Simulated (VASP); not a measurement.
A run of VASP 6.6.1 is set up as follows.

INCAR

```
SYSTEM = Sr
PREC = Accurate ; ENCUT = 520
EDIFF = 1E-6 ; ISMEAR = 0
SIGMA = 0.1 ; LREAL = .False.
LASPH = .True. ; NELM = 100
ALGO = Fast ; ISIF = 2
LWAVE = .False. ; LCHARG = .False.
LDIPOL = .True. ; IDIPOL = 3
DIPOL = 0.5 0.5 0.500 ; GGA = PS
NBANDS = 39
```

File KPOINTS:

```
regular mesh
0
Gamma
  8 5 1
  0 0 0
```

POSCAR

```
Sr
1.0
    4.1945373091      0.0000000000      0.0000000000
    0.0000000000      6.8785252691      0.0000000000
    0.0000000000      0.0000000000     24.6868689782
Sr
6
Direct
    0.0000000000      0.2500000000      0.3093442338
    0.0000000000      0.7500000000      0.4013102064
    0.5000000000      0.2500000000      0.4518763246
    0.5000000000      0.7500000000      0.5481236908
    0.0000000000      0.2500000000      0.5986897911
    0.0000000000      0.7500000000      0.6906557533
```

Potentials or basis: VASP PAW PBE potentials, release 64 (Sr_sv).

The run is started by

```bash
$ cat potpaw_PBE.64/Sr_sv/POTCAR > POTCAR
$ mpirun -np 1 vasp_std > vasp.out
```

Q: What does it give for the largest force?

A: 0.005 eV/Å.

Q: Estimate the band gap on the k mesh.

A: Zero (bands 30 and 31 overlap by 0.14 eV).

Forces in eV/Å, atoms in the order of the input:
```
Sr   0.000  0.000 -0.005
Sr   0.000  0.000  0.001
Sr   0.000  0.000  0.003
Sr   0.000  0.000 -0.003
Sr   0.000  0.000 -0.001
Sr   0.000  0.000  0.005
```

Caveat: the PAW data sets were made with another functional, which shifts forces and pressure a little.

Time and hardware: the PBEsol single point behind this (6 atoms in its input) took 21 min of wall time on one MPI rank of AMD EPYC 9R45 (Zen 5). The host was shared with other jobs.
